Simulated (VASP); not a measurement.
**Co: single point with r2SCAN**

Co:

```
Co
1.0
     3.75321    0.00000    0.00000
    -1.87660    3.25037    0.00000
     0.00000    0.00000    2.30126
Co
3
Direct
  0.00000 0.00000 0.00000
  0.33333 0.66667 0.50000
  0.66667 0.33333 0.50000
```

This cell differs from its parent crystal: volume scaled by 0.92.

* Program: VASP 6.6.1
* Task: single point
* Functional: r2SCAN
* Potentials or basis: VASP PAW PBE potentials, release 64 (Co)
* Cutoff: 520 eV
* k mesh: 11 × 11 × 15
* Occupations: fermi-dirac, width 0.1 eV
* Spin: no spin polarisation

```
Pressure : 27.5 GPa
```

Stress tensor (GPa, compression positive):
```
27.99  0.00  0.00
 0.00 27.99  0.00
 0.00  0.00 26.47
```

Levels at points of the mesh, in eV from the Fermi level:
```csv
k point,band 10,band 11,band 12,band 13,band 14,band 15,band 16,band 17,band 18,band 19
"(0.00, 0.00, 0.00)",-1.87,-1.20,-1.20,-1.14,-1.14,0.54,0.54,7.97,7.97,8.01
```

Run time: 3.3 min on 1 thread of Intel(R) Xeon(R) Platinum 8488C (Sapphire Rapids), on a shared host, peak memory 0.18 GiB.

Caveat: the PAW data sets were made with another functional, which shifts forces and pressure a little; the run has no spin polarisation. Spin polarisation is off, so any magnetic state and its effect on volume and gap are missing.
